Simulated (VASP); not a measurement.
# CoW3 (Pm-3m) in VASP: single point with PBE

Aim: the single point of CoW3 with PBE.

All numbers are computed with VASP 6.6.1; they aren't measurements. Logs are shortened: lines on timing, memory, paths and dates and some standing lists are left out, and cuts for length are marked.

## 1. The cell of the first run

The structure is cubic, space group Pm-3m (No. 221). The conventional cell has a = 3.907 Å, b = 3.907 Å, c = 3.907 Å, α = 90.00°, β = 90.00°, γ = 90.00°. Within 3.6 Å of Co (site symmetry m-3m) lie 12 W at 2.76 Å. Within 3.6 Å of W (site symmetry 4/mmm) lie 4 Co at 2.76 Å and 8 W at 2.76 Å. W (site symmetry 4/mmm) has 4 Co at 2.76 Å and 8 W at 2.76 Å within 3.6 Å.

## 2. Single point, PBE

Contents of INCAR:

```
SYSTEM = CoW3
ALGO = Normal ; EDIFF = 1E-6
ENCUT = 520 ; GGA = PE
ISIF = 2 ; ISMEAR = -1
LASPH = .TRUE. ; LCHARG = .FALSE.
LREAL = .FALSE. ; LWAVE = .FALSE.
NBANDS = 61 ; NELM = 100
PREC = Accurate ; SIGMA = 0.1
```

Contents of KPOINTS:

```
k-points
0
G
  6 3 6
  0 0 0
```

Contents of POSCAR:

```
CoW3
1.0
    3.9073500000      0.0000000000      0.0000000000
    0.0000000000      7.8147000000      0.0000000000
    0.0000000000      0.0000000000      3.9073500000
Co W
2 6
Direct
    0.0000000000      0.0000000000      0.0000000000
    0.0000000000      0.5000000000      0.0000000000
    0.0000000000      0.2500000000      0.5000000000
    0.5000000000      0.0000000000      0.5000000000
    0.5000000000      0.2500000000      0.0000000000
    0.0000000000      0.7500000000      0.5000000000
    0.5000000000      0.5000000000      0.5000000000
    0.5000000000      0.7500000000      0.0000000000
```

Potentials or basis: VASP PAW PBE potentials, release 64 (Co, W_sv).

Run with:

```bash
$ cat potpaw_PBE.64/Co/POTCAR potpaw_PBE.64/W_sv/POTCAR > POTCAR
$ mpirun -np 1 vasp_std > vasp.out
```

OUTCAR:

```text
SYSTEM = CoW3
   EDIFF = 1E-6
   ENCUT = 520
   GGA = PE
   ISIF = 2
   ISMEAR = -1
   LASPH = .TRUE.
   LREAL = .FALSE.
   NELM = 100
   PREC = Accurate

 ion  position               nearest neighbor table
   1  0.000  0.000  0.000-   3 2.76   4 2.76   5 2.76   6 2.76   8 2.76   3 2.76   4 2.76   6 2.76
                             4 2.76   5 2.76   8 2.76   4 2.76
   2  0.000  0.500  0.000-   3 2.76   5 2.76   6 2.76   7 2.76   8 2.76   3 2.76   6 2.76   7 2.76
                             5 2.76   7 2.76   8 2.76   7 2.76
   3  0.000  0.250  0.500-   1 2.76   2 2.76   4 2.76   5 2.76   7 2.76   1 2.76   2 2.76   5 2.76
                             4 2.76   5 2.76   7 2.76   5 2.76
   4  0.500  0.000  0.500-   1 2.76   3 2.76   5 2.76   6 2.76   8 2.76   1 2.76   5 2.76   8 2.76
                             1 2.76   3 2.76   6 2.76   1 2.76
   5  0.500  0.250  0.000-   1 2.76   2 2.76   3 2.76   4 2.76   7 2.76   3 2.76   4 2.76   7 2.76
                             1 2.76   2 2.76   3 2.76   3 2.76
   6  0.000  0.750  0.500-   1 2.76   2 2.76   4 2.76   7 2.76   8 2.76   1 2.76   2 2.76   8 2.76
                             4 2.76   7 2.76   8 2.76   8 2.76
   7  0.500  0.500  0.500-   2 2.76   3 2.76   5 2.76   6 2.76   8 2.76   2 2.76   5 2.76   8 2.76
                             2 2.76   3 2.76   6 2.76   2 2.76
   8  0.500  0.750  0.000-   1 2.76   2 2.76   4 2.76   6 2.76   7 2.76   4 2.76   6 2.76   7 2.76
                             1 2.76   2 2.76   6 2.76   6 2.76

  LATTYP: Found a simple tetragonal cell.
 ALAT       =     3.9073500000
 C/A-ratio  =     2.0000000000

  Lattice vectors:

 A1 = (  -3.9073500000,   0.0000000000,   0.0000000000)
 A2 = (   0.0000000000,   0.0000000000,   3.9073500000)
 A3 = (   0.0000000000,   7.8147000000,   0.0000000000)

Analysis of symmetry for initial positions (statically):
=====================================================================
 Subroutine PRICEL returns following result:

  LATTYP: Found a simple cubic cell.
 ALAT       =     3.9073500000

  Lattice vectors:

 A1 = (   3.9073500000,   0.0000000000,   0.0000000000)
 A2 = (   0.0000000000,   3.9073500000,   0.0000000000)
 A3 = (   0.0000000000,   0.0000000000,   3.9073500000)

   2 primitive cells build up your supercell.

 Routine SETGRP: Setting up the symmetry group for a
 simple tetragonal supercell.

 Subroutine GETGRP returns: Found 16 space group operations
 (whereof 16 operations were pure point group operations)
 out of a pool of 16 trial point group operations.

The static configuration has the point symmetry D_4h.

Analysis of symmetry for dynamics (positions and initial velocities):
=====================================================================
 Subroutine PRICEL returns following result:

  LATTYP: Found a simple cubic cell.
 ALAT       =     3.9073500000

  Lattice vectors:

 A1 = (   3.9073500000,   0.0000000000,   0.0000000000)
 A2 = (   0.0000000000,   3.9073500000,   0.0000000000)
 A3 = (   0.0000000000,   0.0000000000,   3.9073500000)

   2 primitive cells build up your supercell.

 Routine SETGRP: Setting up the symmetry group for a
 simple tetragonal supercell.

 Subroutine GETGRP returns: Found 16 space group operations
 (whereof 16 operations were pure point group operations)
 out of a pool of 16 trial point group operations.

The dynamic configuration has the point symmetry D_4h.

 Subroutine INISYM returns: Found 16 space group operations
 (whereof 16 operations are pure point group operations),
 and found     2 'primitive' translations

----------------------------------------------------------------------------------------

                                     Primitive cell

  volume of cell :      59.6550

  direct lattice vectors                    reciprocal lattice vectors
     3.907350000  0.000000000  0.000000000     0.255927931  0.000000000  0.000000000
     0.000000000  3.907350000  0.000000000     0.000000000  0.255927931  0.000000000
     0.000000000  0.000000000  3.907350000     0.000000000  0.000000000  0.255927931

  length of vectors
     3.907350000  3.907350000  3.907350000     0.255927931  0.255927931  0.255927931

  position of ions in fractional coordinates (direct lattice)
     0.000000000  0.000000000  0.000000000
     0.000000000  0.500000000  0.500000000
     0.500000000  0.000000000  0.500000000
     0.500000000  0.500000000  0.000000000

  ion indices of the primitive-cell ions
   primitive index   ion index
                 1           1
                 2           3
                 3           4
                 4           5

----------------------------------------------------------------------------------------

 KPOINTS: k-points

Automatic generation of k-mesh.
 Grid dimensions read from file:
 generate k-points for:    6    3    6

 Generating k-lattice:

  Cartesian coordinates                     Fractional coordinates (reciprocal lattice)
     0.042654655  0.000000000  0.000000000     0.166666667  0.000000000  0.000000000
     0.000000000  0.042654655  0.000000000     0.000000000  0.333333333  0.000000000
     0.000000000  0.000000000  0.042654655     0.000000000  0.000000000  0.166666667

  Length of vectors
     0.042654655  0.042654655  0.042654655

  Shift w.r.t. Gamma in fractional coordinates (k-lattice)
     0.000000000  0.000000000  0.000000000

 Subroutine IBZKPT returns following result:
 ===========================================

 Found     20 irreducible k-points:

 Following reciprocal coordinates:
            Coordinates               Weight
  0.000000  0.000000  0.000000      1.000000
  0.166667  0.000000  0.000000      4.000000
  0.333333  0.000000  0.000000      4.000000
  0.500000  0.000000  0.000000      2.000000
  0.000000  0.333333  0.000000      2.000000
  0.166667  0.333333  0.000000      8.000000
[... 12 lines left out ...]
  0.500000  0.000000  0.500000      1.000000
  0.500000  0.333333  0.500000      2.000000
   k-points           NKPTS =     20   k-points in BZ     NKDIM =     20   number of bands    NBANDS=     61
   number of dos      NEDOS =    301   number of ions     NIONS =      8
   total plane-waves  NPLWV =  54000
   dimension x,y,z NGX =    30 NGY =   60 NGZ =   30
   dimension x,y,z NGXF=    60 NGYF=  120 NGZF=   60
   ions per type =               2   6
   NGX,Y,Z   is equivalent  to a cutoff of  12.76, 12.76, 12.76 a.u.
   NGXF,Y,Z  is equivalent  to a cutoff of  25.53, 25.53, 25.53 a.u.
 SYSTEM =  CoW3
   PREC   = accura    normal or accurate (medium, high low for compatibility)
   ISTART =      0    job   : 0-new  1-cont  2-samecut
   ICHARG =      2    charge: 1-file 2-atom 10-const
   ISPIN  =      1    spin polarized calculation?
   LNONCOLLINEAR =      F non collinear calculations
   LSORBIT =      F    spin-orbit coupling
   LASPH  =      T    aspherical Exc in radial PAW
   ENCUT  =  520.0 eV  38.22 Ry    6.18 a.u.   7.27 14.53  7.27*2*pi/ulx,y,z
   NELM   =    100;   NELMIN=  2; NELMDL= -5     # of ELM steps
   EDIFF  = 0.1E-05   stopping-criterion for ELM
   LREAL  =      F    real-space projection
   EDIFFG = 0.1E-04   stopping-criterion for IOM
   NSW    =      0    number of steps for IOM
   IBRION =     -1    ionic relax: 0-MD 1-quasi-New 2-CG
   NFREE  =      0    steps in history (QN), initial steepest desc. (CG)
   ISIF   =      2    stress and relaxation
   ISYM   =      2    0-nonsym 1-usesym 2-fastsym
   POTIM  = 0.5000    time-step for ionic-motion
   TEBEG  =    0.0;   TEEND  =   0.0 temperature during run
   PSTRESS=    0.0 pullay stress
   NELECT =     102.0000    total number of electrons
   NUPDOWN=      -1.0000    fix difference up-down
   EMIN   =  10.00;   EMAX   =-10.00  energy-range for DOS
   EFERMI =   0.00;   METHOD = LEGACY
   ISMEAR =    -1;   SIGMA  =   0.10  broadening in eV -4-tet -1-fermi 0-gaus
   EFERMI_NEDOS =   21; number of points for ismear=-14 and -15
   IALGO  =     38    algorithm
   IMIX   =      4    mixing-type and parameters
     AMIX     =   0.40;   BMIX     =  1.00
     AMIX_MAG =   1.60;   BMIX_MAG =  1.00
  volume/ion in A,a.u.               =      14.91       100.64
  Fermi-wavevector in a.u.,A,eV,Ry     =   1.553755  2.936171 32.846573  2.414155
  Thomas-Fermi vector in A             =   2.657940
   LORBIT       =      0    0 simple, 1 ext, 2 COOP (PROOUT), +10 PAW based schemes
   GGA     = PE    functional components
   LHFCALC =     F    Hartree Fock is set to
   AEXX    =    0.0000 exact exchange contribution
   IVDW    =     0    specifies the selected vdW correction
   LEPSILON=     F    determine dielectric tensor
   LRPA    =     F    only Hartree local field effects (RPA)
 non-spin polarized calculation
  energy-cutoff  :      520.00
  volume of cell :      119.31
 maximum number of plane-waves:      3268
 NGX is ok and might be reduce to    30

 number of electron     102.0000015 magnetization

 Free energy of the ion-electron system (eV)
  ---------------------------------------------------
  ext. energy  EPLUGINS =         0.00000000
  ---------------------------------------------------
  free energy    TOTEN  =       -89.83991238 eV

  energy without entropy =      -89.52856381  energy(sigma->0) =      -89.68423809

 E-fermi :  10.4508     XC(G=0): -13.4641

 val. band max:       10.4328206631   @ k =   0.1667   0.0000   0.1667
 cond. band min:      10.4622127377   @ k =   0.3333   0.0000   0.0000
 fundamental gap:      0.0293920747
 Fermi energy:        10.4507632951

 k-point     1 :       0.0000    0.0000    0.0000
  band No.  band energies     occupation
      1     -63.2451      2.00000
      2     -63.1921      2.00000
      3     -63.1389      2.00000
      4     -63.0857      2.00000
      5     -63.0857      2.00000
      6     -63.0854      2.00000
[... 53 lines left out ...]
     60      13.4610      0.00000
     61      13.4610      0.00000

 k-point     2 :       0.1667    0.0000    0.0000
  band No.  band energies     occupation
      1     -63.2357      2.00000
      2     -63.1848      2.00000
      3     -63.1388      2.00000
      4     -63.0952      2.00000
      5     -63.0925      2.00000
      6     -63.0857      2.00000
[... 53 lines left out ...]
     60      13.3344      0.00000
     61      13.8554      0.00000

 k-point     3 :       0.3333    0.0000    0.0000
  band No.  band energies     occupation
      1     -63.2114      2.00000
      2     -63.1652      2.00000
      3     -63.1386      2.00000
      4     -63.1195      2.00000
      5     -63.1120      2.00000
      6     -63.0855      2.00000
[... 1077 lines left out ...]
     60      12.8958      0.00000
     61      12.9067      0.00000

 k-point    20 :       0.5000    0.3333    0.5000
  band No.  band energies     occupation
      1     -63.1385      2.00000
      2     -63.1384      2.00000
      3     -63.1384      2.00000
      4     -63.1383      2.00000
      5     -63.1383      2.00000
      6     -63.1383      2.00000
[... 53 lines left out ...]
     60      13.1381      0.00000
     61      13.4573      0.00000

------------------------ aborting loop because EDIFF is reached ----------------------------------------

  FORCE on cell =-STRESS in cart. coord.  units (eV):
  Direction    XX          YY          ZZ          XY          YZ          ZX
  --------------------------------------------------------------------------------------
  -------------------------------------------------------------------------------------
  Total       -0.7762204     -0.7762073     -0.7762204      0.0000000      0.0000000      0.0000000
  in kB      -10.4236235    -10.4234473    -10.4236235      0.0000000      0.0000000      0.0000000
  external PRESSURE =     -10.4235648 kB  Pullay stress =       0.0000000 kB

 VOLUME and BASIS-vectors are now :
 -----------------------------------------------------------------------------
  energy-cutoff  :      520.00
  volume of cell :      119.31
      direct lattice vectors                 reciprocal lattice vectors
     3.907350000  0.000000000  0.000000000     0.255927931  0.000000000  0.000000000
     0.000000000  7.814700000  0.000000000     0.000000000  0.127963965  0.000000000
     0.000000000  0.000000000  3.907350000     0.000000000  0.000000000  0.255927931

 POSITION                                       TOTAL-FORCE (eV/Angst)
 -----------------------------------------------------------------------------------
      0.00000      0.00000      0.00000         0.000000      0.000000     -0.000000
      0.00000      3.90735      0.00000         0.000000     -0.000000     -0.000000
      0.00000      1.95368      1.95368        -0.000000      0.000000      0.000000
      1.95368      0.00000      1.95368        -0.000000      0.000000      0.000000
      1.95368      1.95368      0.00000        -0.000000      0.000000      0.000000
      0.00000      5.86102      1.95368        -0.000000      0.000000      0.000000
      1.95368      3.90735      1.95368        -0.000000      0.000000      0.000000
      1.95368      5.86102      0.00000        -0.000000     -0.000000     -0.000000
 -----------------------------------------------------------------------------------
    total drift:                                0.000000      0.000000     -0.000000

  FREE ENERGIE OF THE ION-ELECTRON SYSTEM (eV)
  ---------------------------------------------------
  free  energy   TOTEN  =       -89.8399123817 eV

  energy  without entropy=      -89.5285638054  energy(sigma->0) =      -89.68423809
```

Run time: 3.5 min. Hardware: 1 thread of Intel Xeon Platinum 8259CL at 2.50GHz (Skylake/Cascade Lake), shared host; peak memory 0.28 GiB.

Results:

| Item | Value |
| --- | --- |
| Free energy | -89.8399 eV |
| Pressure | -1.0 GPa |
| Band gap on the k mesh | zero (bands 51 and 52 overlap by 1.54 eV) |

Caveat: spin-orbit coupling is left out, which moves the levels of the heavy elements; the run has no spin polarisation.

The gap in the log of VASP goes by the Fermi energy; the results here count the filled bands.